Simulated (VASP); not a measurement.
# SiC (F-43m) in VASP: notebook

Runs on SiC. Level: PBEsol. Tasks: elastic constants.

All numbers are computed with VASP 6.6.1; they aren't measurements. Logs are shortened: lines on timing, memory, paths and dates and some standing lists are left out, and cuts for length are marked.

## (1) The cell of the first run

It takes space group F-43m (No. 216, cubic). The conventional cell has a = 4.291 Å, b = 4.291 Å, c = 4.291 Å, α = 90.00°, β = 90.00°, γ = 90.00°. Si (site symmetry -43m) has 4 C at 1.86 Å within 2.5 Å. C (site symmetry -43m) has 4 Si at 1.86 Å within 2.5 Å.

## (2) Elastic constants, PBEsol

Contents of INCAR:

```
ALGO = Normal ; EDIFF = 1E-8
ENCUT = 600 ; GGA = PS
IBRION = 6 ; ISIF = 3
ISMEAR = 0 ; LASPH = True
LCHARG = True ; LREAL = False
LWAVE = False ; NELM = 80
NFREE = 2 ; NSW = 1
POTIM = 0.015 ; PREC = Accurate
SIGMA = 0.01
```

Contents of KPOINTS:

```
k-points
0
Gamma
  12 12 12
```

Contents of POSCAR:

```
SiC
1.0
    0.0000000000      2.1456545210      2.1456545210
    2.1456545210      0.0000000000      2.1456545210
    2.1456545210      2.1456545210      0.0000000000
Si C
1 1
Direct
    0.0000000000      0.0000000000      0.0000000000
    0.7500000000      0.7500000000      0.7500000000
```

Potentials or basis: VASP PAW PBE potentials, release 64 (Si, C).

Started as:

```
$ cat potpaw_PBE.64/Si/POTCAR potpaw_PBE.64/C/POTCAR > POTCAR
$ mpirun -np 1 vasp_std > vasp.out
```

OUTCAR:

```text
EDIFF = 1E-8
   ENCUT = 600
   GGA = PS
   IBRION = 6
   ISIF = 3
   ISMEAR = 0
   LASPH = True
   LREAL = False
   NELM = 80
   NFREE = 2
   NSW = 1
   POTIM = 0.015
   PREC = Accurate

 ion  position               nearest neighbor table
   1  0.000  0.000  0.000-   2 1.86   2 1.86   2 1.86   2 1.86
   2  0.750  0.750  0.750-   1 1.86   1 1.86   1 1.86   1 1.86

  LATTYP: Found a face centered cubic cell.
 ALAT       =     4.2913090420

  Lattice vectors:

 A1 = (   0.0000000000,   2.1456545210,   2.1456545210)
 A2 = (   2.1456545210,   0.0000000000,   2.1456545210)
 A3 = (   2.1456545210,   2.1456545210,   0.0000000000)

Analysis of symmetry for initial positions (statically):
=====================================================================
 Subroutine PRICEL returns:
 Original cell was already a primitive cell.

 Routine SETGRP: Setting up the symmetry group for a
 face centered cubic supercell.

 Subroutine GETGRP returns: Found 24 space group operations
 (whereof 24 operations were pure point group operations)
 out of a pool of 48 trial point group operations.

The static configuration has the point symmetry T_d .

Analysis of symmetry for dynamics (positions and initial velocities):
=====================================================================
 Subroutine PRICEL returns:
 Original cell was already a primitive cell.

 Routine SETGRP: Setting up the symmetry group for a
 face centered cubic supercell.

 Subroutine GETGRP returns: Found 24 space group operations
 (whereof 24 operations were pure point group operations)
 out of a pool of 48 trial point group operations.

The dynamic configuration has the point symmetry T_d .

 Subroutine INISYM returns: Found 24 space group operations
 (whereof 24 operations are pure point group operations),
 and found     1 'primitive' translations

----------------------------------------------------------------------------------------

                                     Primitive cell

  volume of cell :      19.7565

  direct lattice vectors                    reciprocal lattice vectors
     0.000000000  2.145654521  2.145654521    -0.233029127  0.233029127  0.233029127
     2.145654521  0.000000000  2.145654521     0.233029127 -0.233029127  0.233029127
     2.145654521  2.145654521  0.000000000     0.233029127  0.233029127 -0.233029127

  length of vectors
     3.034413724  3.034413724  3.034413724     0.403618288  0.403618288  0.403618288

  position of ions in fractional coordinates (direct lattice)
     0.000000000  0.000000000  0.000000000
     0.750000000  0.750000000  0.750000000

  ion indices of the primitive-cell ions
   primitive index   ion index
                 1           1
                 2           2

----------------------------------------------------------------------------------------

 KPOINTS: k-points

Automatic generation of k-mesh.
 Grid dimensions read from file:
 generate k-points for:   12   12   12

 Generating k-lattice:

  Cartesian coordinates                     Fractional coordinates (reciprocal lattice)
[... 105 lines left out ...]
  ext. energy  EPLUGINS =         0.00000000
  ---------------------------------------------------
  free energy    TOTEN  =       -15.88359444 eV

  energy without entropy =      -15.88359444  energy(sigma->0) =      -15.88359444

------------------------ aborting loop because EDIFF is reached ----------------------------------------

  FORCE on cell =-STRESS in cart. coord.  units (eV):
  Direction    XX          YY          ZZ          XY          YZ          ZX
  --------------------------------------------------------------------------------------
  -------------------------------------------------------------------------------------
  Total        1.3865533      1.3865533      1.3865533      0.0000000      0.0000000     -0.0000000
  in kB      112.4443798    112.4443798    112.4443798      0.0000000      0.0000000     -0.0000000
  external PRESSURE =     112.4443798 kB  Pullay stress =       0.0000000 kB
[... 89 lines left out ...]
  FREE ENERGIE OF THE ION-ELECTRON SYSTEM (eV)
  ---------------------------------------------------
  free  energy   TOTEN  =       -15.8567939593 eV

  energy  without entropy=      -15.8567939593  energy(sigma->0) =      -15.85679396

[... ionic steps 4 to 14 ...]

--------------------------------------- Ionic step       15  -------------------------------------------

 number of electron       8.0000000 magnetization

------------------------ aborting loop because EDIFF is reached ----------------------------------------
[... 67 lines left out ...]
--------------------------------------- Ionic step       17  -------------------------------------------

 number of electron       7.9999999 magnetization

 Free energy of the ion-electron system (eV)
  ---------------------------------------------------
  ext. energy  EPLUGINS =         0.00000000
  ---------------------------------------------------
  free energy    TOTEN  =       -15.88120218 eV

  energy without entropy =      -15.88120218  energy(sigma->0) =      -15.88120218

 E-fermi :   8.7543     XC(G=0): -11.7052

 val. band max:        8.6545531460   @ k =   0.0000   0.0000   0.0000
 cond. band min:       9.7739560441   @ k =   0.5000   0.5000   0.0000
 fundamental gap:      1.1194028981
 Fermi energy:         8.7543423899

 k-point     1 :       0.0000    0.0000    0.0000
  band No.  band energies     occupation
      1      -7.2092      2.00000
      2       8.5114      2.00000
      3       8.5842      2.00000
      4       8.6546      2.00000
      5      15.3097      0.00000
      6      16.1265      0.00000
      7      16.1529      0.00000
      8      16.1810      0.00000
[... 243 lines left out ...]
 k-point    24 :      -0.4167    0.1667    0.0000
  band No.  band energies     occupation
      1      -3.1070      2.00000
      2       0.3185      2.00000
      3       5.3873      2.00000
      4       7.0400      2.00000
      5      13.7766      0.00000
      6      16.5948      0.00000
      7      17.2536      0.00000
      8      20.1531      0.00000

 [... further k-points ...]

------------------------ aborting loop because EDIFF is reached ----------------------------------------

  FORCE on cell =-STRESS in cart. coord.  units (eV):
  Direction    XX          YY          ZZ          XY          YZ          ZX
  --------------------------------------------------------------------------------------
  -------------------------------------------------------------------------------------
  Total        1.3859157      1.3925015      1.3925015      0.0000000     -0.1675753      0.0000000
  in kB      112.3926779    112.9267604    112.9267604      0.0000000    -13.5897427      0.0000000
  external PRESSURE =     112.7487329 kB  Pullay stress =       0.0000000 kB
[... 17 lines left out ...]
  FREE ENERGIE OF THE ION-ELECTRON SYSTEM (eV)
  ---------------------------------------------------
  free  energy   TOTEN  =       -15.8812021788 eV

  energy  without entropy=      -15.8812021788  energy(sigma->0) =      -15.88120218

 INTERNAL STRAIN TENSORS FROM STRAINED CELLS
 ============================================

 INTERNAL STRAIN TENSOR FOR ION    1 for displacements in x,y,z  (eV/Angst):
          X           Y           Z          XY          YZ          ZX
  --------------------------------------------------------------------------------
  x     0.00000    -0.00000     0.00000    -0.00000   -11.17645    -0.00000
  y    -0.00000     0.00000     0.00000    -0.00000     0.00000   -11.17660
  z    -0.00000     0.00000     0.00000   -11.17646     0.00000    -0.00000

 INTERNAL STRAIN TENSORS FROM DISPLACED ATOMS
 ============================================

 INTERNAL STRAIN TENSOR FOR ION    1 for displacements in x,y,z  (eV/Angst):
          X           Y           Z          XY          YZ          ZX
  --------------------------------------------------------------------------------
  x     0.00000     0.00000     0.00000     0.00000   -11.18350     0.00000
  y     0.00000    -0.00000     0.00000     0.00000     0.00000   -11.18350
  z     0.00000     0.00000     0.00000   -11.18350     0.00000     0.00000

 INTERNAL STRAIN TENSOR FOR ION    2 for displacements in x,y,z  (eV/Angst):
          X           Y           Z          XY          YZ          ZX
  --------------------------------------------------------------------------------
  x     0.00000     0.00000     0.00000     0.00000    11.17004     0.00000
  y    -0.00000     0.00000    -0.00000     0.00000     0.00000    11.17004
  z     0.00000     0.00000     0.00000    11.17004     0.00000     0.00000

 Eigenvectors and eigenvalues of the dynamical matrix
 ----------------------------------------------------

   1 f  =   24.852579 THz   156.153360 2PiTHz  828.992806 cm-1   102.781962 meV
             X         Y         Z           dx          dy          dz
      0.000000  0.000000  0.000000    -0.547221   -0.008671   -0.007429
      3.218482  3.218482  3.218482     0.836728    0.013258    0.011359
[... 21 lines left out ...]
   6 f/i=    0.000680 THz     0.004270 2PiTHz    0.022670 cm-1     0.002811 meV
             X         Y         Z           dx          dy          dz
      0.000000  0.000000  0.000000     0.283120   -0.674882   -0.405950
      3.218482  3.218482  3.218482     0.185161   -0.441374   -0.265492

--------------------------------------------------------------------------------------------------------

 ELASTIC MODULI CONTR FROM IONIC RELAXATION (kBar)
 Direction    XX          YY          ZZ          XY          YZ          ZX
 --------------------------------------------------------------------------------
 XX          -0.0000      0.0000      0.0000     -0.0000      0.0000      0.0000
 YY           0.0000     -0.0000      0.0000     -0.0000     -0.0000     -0.0000
 ZZ           0.0000      0.0000     -0.0000      0.0000     -0.0000      0.0000
 XY          -0.0000     -0.0000      0.0000   -476.4632      0.0000      0.0000
 YZ           0.0000     -0.0000     -0.0000      0.0000   -476.4632      0.0000
 ZX           0.0000     -0.0000      0.0000      0.0000      0.0000   -476.4632
 --------------------------------------------------------------------------------

 TOTAL ELASTIC MODULI (kBar)
 Direction    XX          YY          ZZ          XY          YZ          ZX
 --------------------------------------------------------------------------------
 XX        4199.2873   1677.9247   1677.9247      0.0000     -0.0000      0.0000
 YY        1677.9247   4199.2873   1677.9247     -0.0000      0.0000      0.0000
 ZZ        1677.9247   1677.9247   4199.2873      0.0000     -0.0000      0.0000
 XY           0.0000     -0.0000      0.0000   2618.4033     -0.0000     -0.0000
 YZ          -0.0000      0.0000     -0.0000     -0.0000   2618.4033     -0.0000
 ZX           0.0000      0.0000      0.0000     -0.0000     -0.0000   2618.4033
 --------------------------------------------------------------------------------
```

Wall time 7.9 min (1 thread of Intel Xeon 6975P-C, shared host); peak memory 0.31 GiB.

What came out:

| Item | Value |
| --- | --- |
| Elastic constants C11, C12, C44 | 431, 179, 262 GPa |
| Voigt bulk modulus | 263 GPa |
| Highest phonon frequency at Γ, LO-TO splitting left out | 829 cm⁻¹ |

Phonon frequencies in cm⁻¹ (negative: imaginary):
| q point | frequencies |
| --- | --- |
| (0.000, 0.000, 0.000) | 0 0 0 829 829 829 |

Elastic tensor in Voigt notation (GPa, in the Cartesian axes of the cell as first typed):
```
431 179 179   0   0   0
179 431 179   0   0   0
179 179 431   0   0   0
  0   0   0 262   0   0
  0   0   0   0 262   0
  0   0   0   0   0 262
```

Clamped-ion elastic tensor (GPa):
```
431 179 179   0   0   0
179 431 179   0   0   0
179 179 431   0   0   0
  0   0   0 309   0   0
  0   0   0   0 309   0
  0   0   0   0   0 309
```

Note on the elastic constants: the cell is under a pressure of 11.2 GPa, the mean of the first three numbers on OUTCAR's first "in kB" line. By convention, VASP's IBRION = 6 tables give the curvature of the energy in logarithmic strain, while the moduli and stability follow from the slopes of stress against strain. In a stressed cell the two differ by the pressure in the nine constants of the upper-left block (C11, C12, …, C33). So 11.2 GPa was added to those nine, and the others, such as C44, are unchanged. That makes C11 431 GPa in place of 420, and the Voigt bulk modulus 263 GPa in place of 252. The table in the OUTCAR excerpt is as VASP printed it.

Caveat: the cell is under stress, which shifts elastic constants; the PAW data sets were made with another functional, which shifts forces and pressure a little.

## (3) Elastic constants, PBEsol

This run uses another cell than the first one, of 10.12 Å³/atom, 1.024 times its volume.

Contents of INCAR:

```
PREC = Accurate
ENCUT = 600
EDIFF = 1E-8
ISMEAR = 0
SIGMA = 0.01
LREAL = False
LASPH = True
NELM = 100
ALGO = Normal
ISIF = 3
LWAVE = False
LCHARG = False
GGA = PS
NBANDS = 11
IBRION = 6
NFREE = 2
POTIM = 0.015
NSW = 1
```

Contents of KPOINTS:

```
Automatic mesh
0
Gamma
  12 12 12
```

Contents of POSCAR:

```
SiC
1.0
    0.0000000000      2.1627585675      2.1627585675
    2.1627585675      0.0000000000      2.1627585675
    2.1627585675      2.1627585675      0.0000000000
Si C
1 1
Direct
    0.0000000000      0.0000000000      0.0000000000
    0.7500000000      0.7500000000      0.7500000000
```

Potentials or basis: VASP PAW PBE potentials, release 64 (Si, C).

Started as:

```
$ cat potpaw_PBE.64/Si/POTCAR potpaw_PBE.64/C/POTCAR > POTCAR
$ mpirun -np 1 vasp_std > vasp.out
```

It took 9.3 min on 1 thread of Intel Xeon 6975P-C, shared host; peak memory 0.32 GiB.

The run converged. Its results:

* Elastic constants C11, C12, C44: 409, 157, 253 GPa
* Voigt bulk modulus: 241 GPa
* Highest phonon frequency at Γ, LO-TO splitting left out: 807 cm⁻¹

Phonon frequencies in cm⁻¹ (negative: imaginary):
| q point | frequencies |
| --- | --- |
| (0.000, 0.000, 0.000) | 0 0 0 807 807 807 |

Elastic tensor in Voigt notation (GPa, in the Cartesian axes of the cell as first typed):
```
409 157 157   0   0   0
157 409 157   0   0   0
157 157 409   0   0   0
  0   0   0 253   0   0
  0   0   0   0 253   0
  0   0   0   0   0 253
```

Clamped-ion elastic tensor (GPa):
```
409 157 157   0   0   0
157 409 157   0   0   0
157 157 409   0   0   0
  0   0   0 291   0   0
  0   0   0   0 291   0
  0   0   0   0   0 291
```

Note on the elastic constants: here the cell is under a pressure of 5.2 GPa, so 5.2 GPa was added to the nine constants of the upper-left block (C11, C12, …, C33). That makes C11 409 GPa in place of 404, and the Voigt bulk modulus 241 GPa in place of 235.

Caveat: the cell is under stress, which shifts elastic constants; the PAW data sets were made with another functional, which shifts forces and pressure a little.
